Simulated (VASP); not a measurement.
# Fe (P6_3/mmc) in VASP: further runs

The runs below take Fe through single point, with PBE.

Program: VASP 6.6.1. These are calculated values, not measurements. Logs are shortened: lines on timing, memory, paths and dates and some standing lists are left out, and cuts for length are marked.

## 1. The cell of the first run

Symmetry: P6_3/mmc, No. 194, hexagonal system. The conventional cell has a = 3.069 Å, b = 3.069 Å, c = 4.919 Å, α = 90.00°, β = 90.00°, γ = 120.00°. Within 4.0 Å of Fe (site symmetry -6m2) lie 12 Fe at 3.03 to 3.07 Å.

This isn't the form of Fe at room conditions, which is bcc.

## 2. Single point, PBE, collinear spin, ferromagnetic start

Input file INCAR:

```
ALGO = Fast ; EDIFF = 1E-6
ENCUT = 520 ; GGA = PE
ISIF = 2 ; ISMEAR = 0
ISPIN = 2 ; LASPH = True
LCHARG = False ; LMAXMIX = 4
LORBIT = 11 ; LREAL = False
LWAVE = False ; MAGMOM = 4 4
NBANDS = 19 ; NELM = 150
PREC = Accurate ; SIGMA = 0.1
```

Input file KPOINTS:

```
k-points
0
Gamma
  6 6 4
```

Input file POSCAR:

```
Fe
1.0
    3.0694366583      0.0000000000      0.0000000000
   -1.5347183291      2.6582101214      0.0000000000
    0.0000000000      0.0000000000      4.9190747096
Fe
2
Direct
    0.3333333333      0.6666666667      0.2500000000
    0.6666666667      0.3333333333      0.7500000000
```

Potentials or basis: VASP PAW PBE potentials, release 64 (Fe).

The run is started by

```sh
cat potpaw_PBE.64/Fe/POTCAR > POTCAR
mpirun -np 1 vasp_std > vasp.out
```

OUTCAR:

```text
EDIFF = 1E-6
   ENCUT = 520
   GGA = PE
   ISIF = 2
   ISMEAR = 0
   ISPIN = 2
   LASPH = True
   LORBIT = 11
   LREAL = False
   NELM = 150
   PREC = Accurate

 ion  position               nearest neighbor table
   1  0.333  0.667  0.250-   2 3.03   2 3.03   2 3.03   2 3.03   2 3.03   2 3.03
   2  0.667  0.333  0.750-   1 3.03   1 3.03   1 3.03   1 3.03   1 3.03   1 3.03

  LATTYP: Found a hexagonal cell.
 ALAT       =     3.0694366583
 C/A-ratio  =     1.6025985408

  Lattice vectors:

 A1 = (   3.0694366583,   0.0000000000,   0.0000000000)
 A2 = (  -1.5347183291,   2.6582101214,   0.0000000000)
 A3 = (   0.0000000000,   0.0000000000,   4.9190747096)

Analysis of symmetry for initial positions (statically):
=====================================================================
 Subroutine PRICEL returns:
 Original cell was already a primitive cell.

 Routine SETGRP: Setting up the symmetry group for a
 hexagonal supercell.

 Subroutine GETGRP returns: Found 24 space group operations
 (whereof 12 operations were pure point group operations)
 out of a pool of 24 trial point group operations.

The static configuration has the point symmetry D_3d.
 The point group associated with its full space group is D_6h.

Analysis of symmetry for dynamics (positions and initial velocities):
=====================================================================
 Subroutine PRICEL returns:
 Original cell was already a primitive cell.

 Routine SETGRP: Setting up the symmetry group for a
 hexagonal supercell.

 Subroutine GETGRP returns: Found 24 space group operations
 (whereof 12 operations were pure point group operations)
 out of a pool of 24 trial point group operations.

The dynamic configuration has the point symmetry D_3d.
 The point group associated with its full space group is D_6h.

Analysis of structural, dynamic, and magnetic symmetry:
=====================================================================
 Subroutine PRICEL returns:
 Original cell was already a primitive cell.

 Routine SETGRP: Setting up the symmetry group for a
 hexagonal supercell.

 Subroutine GETGRP returns: Found 24 space group operations
 (whereof 12 operations were pure point group operations)
 out of a pool of 24 trial point group operations.

The overall configuration has the point symmetry D_3d.
 The point group associated with its full space group is D_6h.

 Subroutine INISYM returns: Found 24 space group operations
 (whereof 12 operations are pure point group operations),
 and found     1 'primitive' translations

----------------------------------------------------------------------------------------

                                     Primitive cell

  volume of cell :      40.1358

  direct lattice vectors                    reciprocal lattice vectors
     3.069436658  0.000000000  0.000000000     0.325792682  0.188096492  0.000000000
    -1.534718329  2.658210121  0.000000000     0.000000000  0.376192985  0.000000000
     0.000000000  0.000000000  4.919074710     0.000000000  0.000000000  0.203290265

  length of vectors
     3.069436658  3.069436658  4.919074710     0.376192985  0.376192985  0.203290265

  position of ions in fractional coordinates (direct lattice)
     0.333333333  0.666666667  0.250000000
     0.666666667  0.333333333  0.750000000

  ion indices of the primitive-cell ions
   primitive index   ion index
                 1           1
                 2           2

----------------------------------------------------------------------------------------

 KPOINTS: k-points

Automatic generation of k-mesh.
 Grid dimensions read from file:
 generate k-points for:    6    6    4

 Generating k-lattice:

  Cartesian coordinates                     Fractional coordinates (reciprocal lattice)
     0.054298780  0.031349415  0.000000000     0.166666667 -0.000000000  0.000000000
     0.000000000  0.062698831  0.000000000     0.000000000  0.166666667  0.000000000
     0.000000000  0.000000000  0.050822566     0.000000000  0.000000000  0.250000000

  Length of vectors
     0.062698831  0.062698831  0.050822566

  Shift w.r.t. Gamma in fractional coordinates (k-lattice)
     0.000000000  0.000000000  0.000000000

 Subroutine IBZKPT returns following result:
 ===========================================

 Found     21 irreducible k-points:

 Following reciprocal coordinates:
            Coordinates               Weight
  0.000000  0.000000  0.000000      1.000000
  0.166667  0.000000  0.000000      6.000000
  0.333333  0.000000  0.000000      6.000000
  0.500000  0.000000  0.000000      3.000000
  0.166667  0.166667  0.000000      6.000000
  0.333333  0.166667  0.000000     12.000000
[... 13 lines left out ...]
  0.333333  0.166667  0.500000     12.000000
  0.333333  0.333333  0.500000      2.000000
   k-points           NKPTS =     21   k-points in BZ     NKDIM =     21   number of bands    NBANDS=     19
   number of dos      NEDOS =    301   number of ions     NIONS =      2
   total plane-waves  NPLWV =  23040
   dimension x,y,z NGX =    24 NGY =   24 NGZ =   40
   dimension x,y,z NGXF=    48 NGYF=   48 NGZF=   80
   ions per type =               2
   NGX,Y,Z   is equivalent  to a cutoff of  13.00, 13.00, 13.52 a.u.
   NGXF,Y,Z  is equivalent  to a cutoff of  26.00, 26.00, 27.04 a.u.
 SYSTEM =  unknown system
   PREC   = accura    normal or accurate (medium, high low for compatibility)
   ISTART =      0    job   : 0-new  1-cont  2-samecut
   ICHARG =      2    charge: 1-file 2-atom 10-const
   ISPIN  =      2    spin polarized calculation?
   LNONCOLLINEAR =      F non collinear calculations
   LSORBIT =      F    spin-orbit coupling
   LASPH  =      T    aspherical Exc in radial PAW
   ENCUT  =  520.0 eV  38.22 Ry    6.18 a.u.   5.71  5.71  9.15*2*pi/ulx,y,z
   NELM   =    150;   NELMIN=  2; NELMDL= -5     # of ELM steps
   EDIFF  = 0.1E-05   stopping-criterion for ELM
   LREAL  =      F    real-space projection
   EDIFFG = 0.1E-04   stopping-criterion for IOM
   NSW    =      0    number of steps for IOM
   IBRION =     -1    ionic relax: 0-MD 1-quasi-New 2-CG
   NFREE  =      0    steps in history (QN), initial steepest desc. (CG)
   ISIF   =      2    stress and relaxation
   ISYM   =      2    0-nonsym 1-usesym 2-fastsym
   POTIM  = 0.5000    time-step for ionic-motion
   TEBEG  =    0.0;   TEEND  =   0.0 temperature during run
   PSTRESS=    0.0 pullay stress
   NELECT =      16.0000    total number of electrons
   NUPDOWN=      -1.0000    fix difference up-down
   EMIN   =  10.00;   EMAX   =-10.00  energy-range for DOS
   EFERMI =   0.00;   METHOD = LEGACY
   ISMEAR =     0;   SIGMA  =   0.10  broadening in eV -4-tet -1-fermi 0-gaus
   EFERMI_NEDOS =   21; number of points for ismear=-14 and -15
   IALGO  =     68    algorithm
   IMIX   =      4    mixing-type and parameters
     AMIX     =   0.40;   BMIX     =  1.00
     AMIX_MAG =   1.60;   BMIX_MAG =  1.00
  volume/ion in A,a.u.               =      20.07       135.42
  Fermi-wavevector in a.u.,A,eV,Ry     =   1.204863  2.276861 19.751510  1.451695
  Thomas-Fermi vector in A             =   2.340576
   LORBIT       =     11    0 simple, 1 ext, 2 COOP (PROOUT), +10 PAW based schemes
   GGA     = PE    functional components
   LHFCALC =     F    Hartree Fock is set to
   AEXX    =    0.0000 exact exchange contribution
   IVDW    =     0    specifies the selected vdW correction
   LEPSILON=     F    determine dielectric tensor
   LRPA    =     F    only Hartree local field effects (RPA)
 spin polarized calculation
 RMM-DIIS sequential band-by-band and
 Gauss-broadening in eV      SIGMA  =   0.10
  energy-cutoff  :      520.00
  volume of cell :       40.14
 maximum number of plane-waves:      1096
 NGX is ok and might be reduce to    24
   NGX = 11   NGY = 11   NGZ = 19

 number of electron      16.0000011 magnetization       6.0743984

 Free energy of the ion-electron system (eV)
  ---------------------------------------------------
  ext. energy  EPLUGINS =         0.00000000
  ---------------------------------------------------
  free energy    TOTEN  =       -13.98454449 eV

  energy without entropy =      -13.95955071  energy(sigma->0) =      -13.97204760

 E-fermi :   2.2155     XC(G=0): -10.2225

 val. band max:        2.1955667329   @ k =   0.3333   0.3333   0.0000
 cond. band min:       2.2202334699   @ k =   0.0000   0.0000   0.0000
 fundamental gap:      0.0246667370
 Fermi energy:         2.2154543845

 spin component 1

 k-point     1 :       0.0000    0.0000    0.0000
  band No.  band energies     occupation
      1      -4.1449      1.00000
      2      -1.5288      1.00000
      3      -0.5713      1.00000
      4      -0.5713      1.00000
      5      -0.4466      1.00000
      6      -0.4466      1.00000
[... 11 lines left out ...]
     18      18.6721      0.00000
     19      19.8240      0.00000

 k-point     2 :       0.1667    0.0000    0.0000
  band No.  band energies     occupation
      1      -3.5339      1.00000
      2      -1.2745      1.00000
      3      -0.7233      1.00000
      4      -0.5935      1.00000
      5      -0.5075      1.00000
      6      -0.4585      1.00000
[... 11 lines left out ...]
     18      18.2307      0.00000
     19      20.7140      0.00000

 k-point     3 :       0.3333    0.0000    0.0000
  band No.  band energies     occupation
      1      -2.0513      1.00000
      2      -1.2549      1.00000
      3      -1.1179      1.00000
      4      -0.6204      1.00000
      5      -0.6028      1.00000
      6      -0.4487      1.00000
[... 367 lines left out ...]
  band No.  band energies     occupation
      1      -1.3684      1.00000
      2      -1.3684      1.00000
      3      -0.8721      1.00000
      4      -0.8721      1.00000
      5      -0.4583      1.00000
      6      -0.4583      1.00000
[... 11 lines left out ...]
     18      14.9920      0.00000
     19      19.3207      0.00000

 k-point    21 :       0.3333    0.3333    0.5000
  band No.  band energies     occupation
      1      -1.0658      1.00000
      2      -1.0658      1.00000
      3      -0.9325      1.00000
      4      -0.9325      1.00000
      5      -0.6047      1.00000
      6      -0.6047      1.00000
[... 11 lines left out ...]
     18      16.5855      0.00000
     19      18.3689      0.00000
 Fermi energy:         2.2154543845

 spin component 2

 k-point     1 :       0.0000    0.0000    0.0000
  band No.  band energies     occupation
      1      -3.9890      1.00000
      2       0.0515      1.00000
      3       2.1216      0.90791
      4       2.2202      0.47306
      5       2.3314      0.05050
      6       2.3314      0.05050
[... 11 lines left out ...]
     18      19.2954      0.00000
     19      19.6132      0.00000

 k-point     2 :       0.1667    0.0000    0.0000
  band No.  band energies     occupation
      1      -3.3718      1.00000
      2       0.4598      1.00000
      3       1.6762      1.00000
      4       1.9668      0.99978
      5       2.3503      0.02824
      6       2.5334      0.00000
[... 11 lines left out ...]
     18      19.0654      0.00000
     19      20.3671      0.00000

 k-point     3 :       0.3333    0.0000    0.0000
  band No.  band energies     occupation
      1      -1.6655      1.00000
      2       1.0086      1.00000
      3       1.2959      1.00000
      4       1.5656      1.00000
      5       2.2467      0.32904
      6       2.4777      0.00010
[... 368 lines left out ...]
      1       0.5187      1.00000
      2       0.5187      1.00000
      3       1.5779      1.00000
      4       1.5779      1.00000
      5       1.9913      0.99924
      6       1.9913      0.99924
[... 11 lines left out ...]
     18      15.4367      0.00000
     19      19.6795      0.00000

 k-point    21 :       0.3333    0.3333    0.5000
  band No.  band energies     occupation
      1       1.3753      1.00000
      2       1.3753      1.00000
      3       1.3954      1.00000
      4       1.3954      1.00000
      5       1.6605      1.00000
      6       1.6605      1.00000
[... 11 lines left out ...]
     18      17.1564      0.00000
     19      18.5086      0.00000

------------------------ aborting loop because EDIFF is reached ----------------------------------------

  FORCE on cell =-STRESS in cart. coord.  units (eV):
  Direction    XX          YY          ZZ          XY          YZ          ZX
  --------------------------------------------------------------------------------------
  -------------------------------------------------------------------------------------
  Total       -6.5751730     -6.5751730     -5.9978691     -0.0000000      0.0000000      0.0000000
  in kB     -262.4740472   -262.4740472   -239.4286754     -0.0000000      0.0000000      0.0000000
  external PRESSURE =    -254.7922566 kB  Pullay stress =       0.0000000 kB

 VOLUME and BASIS-vectors are now :
 -----------------------------------------------------------------------------
  energy-cutoff  :      520.00
  volume of cell :       40.14
      direct lattice vectors                 reciprocal lattice vectors
     3.069436658  0.000000000  0.000000000     0.325792682  0.188096492  0.000000000
    -1.534718329  2.658210121  0.000000000     0.000000000  0.376192985  0.000000000
     0.000000000  0.000000000  4.919074710     0.000000000  0.000000000  0.203290265

 POSITION                                       TOTAL-FORCE (eV/Angst)
 -----------------------------------------------------------------------------------
     -0.00000      1.77214      1.22977        -0.000000      0.000000      0.000000
      1.53472      0.88607      3.68931         0.000000     -0.000000      0.000000
 -----------------------------------------------------------------------------------
    total drift:                               -0.000000      0.000000     -0.000000

  FREE ENERGIE OF THE ION-ELECTRON SYSTEM (eV)
  ---------------------------------------------------
  free  energy   TOTEN  =       -13.9845444936 eV

  energy  without entropy=      -13.9595507121  energy(sigma->0) =      -13.97204760

 total charge

# of ion       s       p       d       tot
------------------------------------------
    1        0.341   0.222   6.001   6.563
    2        0.341   0.222   6.001   6.563
--------------------------------------------------
tot          0.682   0.443  12.001  13.126

 magnetization (x)

# of ion       s       p       d       tot
------------------------------------------
    1       -0.001  -0.032   3.132   3.099
    2       -0.001  -0.032   3.132   3.099
--------------------------------------------------
tot         -0.002  -0.064   6.263   6.197
```

It took 18 s on 1 thread of Intel Xeon 6975P-C (Granite Rapids), shared host; peak memory 0.18 GiB.

Results:

```yaml
Free_energy: -13.9845 eV
Pressure: -25.5 GPa
Net_moment: 6.07 μB per cell
Site_moments: Fe +3.10 μB
Valence_electrons_inside_the_program's_atomic_spheres: Fe 6.56
```

Caveat: the k points lie up to 0.39 Å⁻¹ apart.

## 3. Single point, PBE, collinear spin, ferromagnetic start

This run uses another cell than the first one, of 12.07 Å³/atom.

Input file INCAR:

```
SYSTEM = Fe
  PREC = Accurate
  ENCUT = 520
  EDIFF = 1E-6
  ISMEAR = 0
  SIGMA = 0.1
  LREAL = .FALSE.
  LASPH = .TRUE.
  NELM = 150
  ALGO = Normal
  ISIF = 2
  LWAVE = .FALSE.
  LCHARG = .FALSE.
  ISPIN = 2
  MAGMOM = 2.87 2.87
  LORBIT = 11
  LMAXMIX = 4
  GGA = PE
  NBANDS = 19
```

Input file KPOINTS:

```
regular mesh
0
G
  18 18 10
  0 0 0
```

Input file POSCAR:

```
Fe
1.0
    2.5244062590      0.0000000000      0.0000000000
   -1.2622031295      2.1861999498      0.0000000000
    0.0000000000      0.0000000000      4.3743267789
Fe
2
Direct
    0.3333333333      0.6666666667      0.2500000000
    0.6666666667      0.3333333333      0.7500000000
```

Potentials or basis: VASP PAW PBE potentials, release 64 (Fe).

The run is started by

```sh
cat potpaw_PBE.64/Fe/POTCAR > POTCAR
mpirun -np 1 vasp_std > vasp.out
```

Wall time 84 s (1 thread of Intel Xeon 6975P-C (Granite Rapids), shared host); peak memory 0.26 GiB.

The run converged. Its results:

* Free energy: -16.0986 eV
* Pressure: -0.2 GPa
* Net moment: 5.18 μB per cell
* Site moments: Fe +2.58 μB
* Valence electrons inside the program's atomic spheres: Fe 7.16

Stress tensor (GPa, compression positive):
```
-0.20  0.00  0.00
 0.00 -0.20  0.00
 0.00  0.00 -0.08
```

Levels at points of the mesh, in eV from the Fermi level:
Spin up:
```
           k point  band 9  band 10  band 11  band 12  band 13  band 14
(0.00, 0.00, 0.00)   -1.59    -0.75    -0.75    -0.75     5.23    21.48
(0.50, 0.00, 0.00)   -0.31    -0.22     1.53     3.47     8.72     9.33
(0.00, 0.00, 0.50)   -1.03    -1.03    -1.03    -1.03    12.51    12.51
(0.50, 0.00, 0.50)   -0.26    -0.26     1.61     1.61     7.09     7.09
```
Spin down:
```csv
k point,band 1,band 2,band 3,band 4,band 5,band 6,band 7,band 8,band 9,band 10
"(0.00, 0.00, 0.00)",-8.09,-3.60,-0.56,-0.49,0.08,0.08,0.38,0.38,1.31,1.31
"(0.50, 0.00, 0.00)",-3.04,-2.73,-2.32,-1.02,-0.21,0.04,0.34,2.43,2.45,2.56
"(0.00, 0.00, 0.50)",-6.10,-6.10,-0.99,-0.99,0.10,0.10,0.10,0.10,1.94,1.94
"(0.50, 0.00, 0.50)",-3.11,-3.11,-1.59,-1.59,0.91,0.91,1.27,1.27,2.52,2.52
```
